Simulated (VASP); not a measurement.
Input of a VASP 6.6.1 run:

Contents of POSCAR:

```
Rb2ThSi3O9
1.0
    7.3064000000      0.0000000000      0.0000000000
   -3.6532000000      6.3275280102      0.0000000000
    0.0000000000      0.0000000000     10.6040000000
Rb Th Si O
4 2 6 18
Direct
    0.6666666667      0.3333333333      0.0568902060
    0.3333333333      0.6666666667      0.5568902060
    0.3333333333      0.6666666667      0.9431097940
    0.6666666667      0.3333333333      0.4431097940
    0.0000000000      0.0000000000      0.0000000000
    0.0000000000      0.0000000000      0.5000000000
    0.5991874903      0.7279300434      0.2500000000
    0.8712574469      0.5991874903      0.7500000000
    0.2720699566      0.8712574469      0.2500000000
    0.4008125097      0.2720699566      0.7500000000
    0.1287425531      0.4008125097      0.2500000000
    0.7279300434      0.1287425531      0.7500000000
    0.2490772381      0.9761403561      0.1211781577
    0.2729368820      0.2490772381      0.6211781577
    0.0238596439      0.2729368820      0.1211781577
    0.7509227619      0.0238596439      0.6211781577
    0.7270631180      0.7509227619      0.1211781577
    0.9761403561      0.7270631180      0.6211781577
    0.7509227619      0.0238596439      0.8788218423
    0.7270631180      0.7509227619      0.3788218423
    0.9761403561      0.7270631180      0.8788218423
    0.2490772381      0.9761403561      0.3788218423
    0.2729368820      0.2490772381      0.8788218423
    0.0238596439      0.2729368820      0.3788218423
    0.3865700677      0.4874649199      0.2500000000
    0.8991051478      0.3865700677      0.7500000000
    0.5125350801      0.8991051478      0.2500000000
    0.6134299323      0.5125350801      0.7500000000
    0.1008948522      0.6134299323      0.2500000000
    0.4874649199      0.1008948522      0.7500000000
```

INCAR.step1

```
SYSTEM = Rb2ThSi3O9
PREC = Accurate
ENCUT = 520
ISMEAR = -1
SIGMA = 0.02
LREAL = Auto
LASPH = .TRUE.
NELM = 100
NBANDS = 117
GGA = PE
ALGO = Normal
EDIFF = 1E-4
LWAVE = .TRUE.
LCHARG = .FALSE.
```

The input INCAR.step2:

```
SYSTEM = Rb2ThSi3O9
PREC = Accurate
ENCUT = 520
EDIFF = 1E-8
ISMEAR = -1
SIGMA = 0.02
LREAL = Auto
LASPH = .TRUE.
NELM = 100
ALGO = Normal
ISIF = 2
LWAVE = .FALSE.
LCHARG = .FALSE.
METAGGA = R2SCAN
LMIXTAU = .TRUE.
LEFG = .TRUE.
NBANDS = 117
ISTART = 1
```

KPOINTS

```
Automatic mesh
0
G
  4 4 3
  0 0 0
```

Potentials or basis: VASP PAW PBE potentials, release 64 (Rb_sv, Th, Si, O).

Command:

```sh
$ cat potpaw_PBE.64/Rb_sv/POTCAR potpaw_PBE.64/Th/POTCAR potpaw_PBE.64/Si/POTCAR potpaw_PBE.64/O/POTCAR > POTCAR
$ cp INCAR.step1 INCAR
$ mpirun -np 1 vasp_std > vasp.out
$ cp INCAR.step2 INCAR
$ mpirun -np 1 vasp_std > vasp.out
```

(1) Estimate the pressure.

(2) Predict the band gap on the k mesh.

Results:

(1) -1.0 GPa.

(2) 5.23 eV (least direct gap 5.30 eV).

Caveat: without QUAD_EFG the Cq values of the log hold for a quadrupole moment of 1 mb, not for the nuclei; the PAW data sets were made with another functional, which shifts forces and pressure a little; spin-orbit coupling is left out, which moves the levels of the heavy elements.

Run time: the VASP run behind this (30 atoms in its input) took 33 min of wall time on one MPI rank of Intel Xeon 6975P-C (Granite Rapids). The host was shared with other jobs, which can slow a run.
